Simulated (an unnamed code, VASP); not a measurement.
Two plane-wave programs on PbS

```xyz
4
Lattice="2.0840 -3.6128 0.0000 2.0840 3.6128 0.0000 0.0000 0.0000 7.6594" Properties=species:S:1:pos:R:3 pbc="T T T"
Pb    2.0840    3.6053    3.7281
Pb    2.0840   -3.6053    7.5578
S     2.0840   -1.2077    5.3039
S     2.0840    1.2077    1.4742
```

Alike in both runs: task single point; functional PBEsol; k mesh 6 × 6 × 4; no spin polarisation.

```csv
,VASP,unnamed code
version,VASP 6.6.1,unnamed code
potentials or method,"VASP PAW PBE potentials, release 64 (Pb_d, S), cutoff 520 eV","plane waves, PAW"
occupations,"gaussian, width 0.01 eV",fixed
valence electrons in the cell,40,40
```

```csv
,VASP,unnamed code,unnamed code less VASP
pressure (GPa),-3.6,-3.5,+0.04
"traceless stress, the component that is largest in VASP (GPa)",-0.32,-0.32,0.000
```

VASP's potentials were made for PBE, not for PBEsol.

Neither program's run includes spin-orbit coupling.
